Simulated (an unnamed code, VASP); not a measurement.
## SiO2: VASP beside the unnamed code

```
CELL_PARAMETERS angstrom
2.83885 0.00000 0.00000
0.00000 2.83885 0.00000
0.00000 0.00000 9.21090
ATOMIC_POSITIONS crystal
Si 0.50000 0.50000 0.50000
Si 0.00000 0.00000 0.00000
O 0.00000 0.50000 0.59282
O 0.50000 0.00000 0.90718
O 0.50000 0.00000 0.40718
O 0.00000 0.50000 0.09282
```

Alike in both runs: functional PBE; k mesh 6 × 6 × 4; occupations gaussian, width 0.1 eV; no spin polarisation.

The unnamed code relaxed the structure, and its values are those at the end. VASP's run is a single point on that final structure, the one shown.

|  | VASP | unnamed code |
| --- | --- | --- |
| version | VASP 6.6.1 | unnamed code |
| potentials or method | VASP PAW PBE potentials, release 64 (Si, O) | scalar-relativistic, plane waves, PAW |
| plane-wave cutoff (eV) | 520 | 420 |
| valence electrons in the cell | 32 | 32 |

The unnamed code gave:

* gap on the k mesh at the Fermi level (eV): 5.05
* least direct gap on the mesh (eV): 5.31
* pressure (GPa): 0.1
* rms of the force components (eV/Å): 0.002

**Question.** Estimate VASP's values.

**Answer.** gap on the k mesh at the Fermi level (eV): 5.04; least direct gap on the mesh (eV): 5.31; pressure (GPa): 0.4; rms of the force components (eV/Å): 0.011.

How long it took:

- unnamed code: 91 s of wall time on 1 thread of an Intel Xeon Platinum 8259CL (Skylake/Cascade Lake), started by `dft run input.yaml --threads 1 --pin off --max-ram 2560MiB --backend cpu --events-out ev --progress --plain --runs-dir out`.

Each time is that of a single run on a shared host, so it is rough. The unnamed code's time covers its whole relaxation, of 34 steps. The unnamed code was a development build. These times show the scale of the cost.
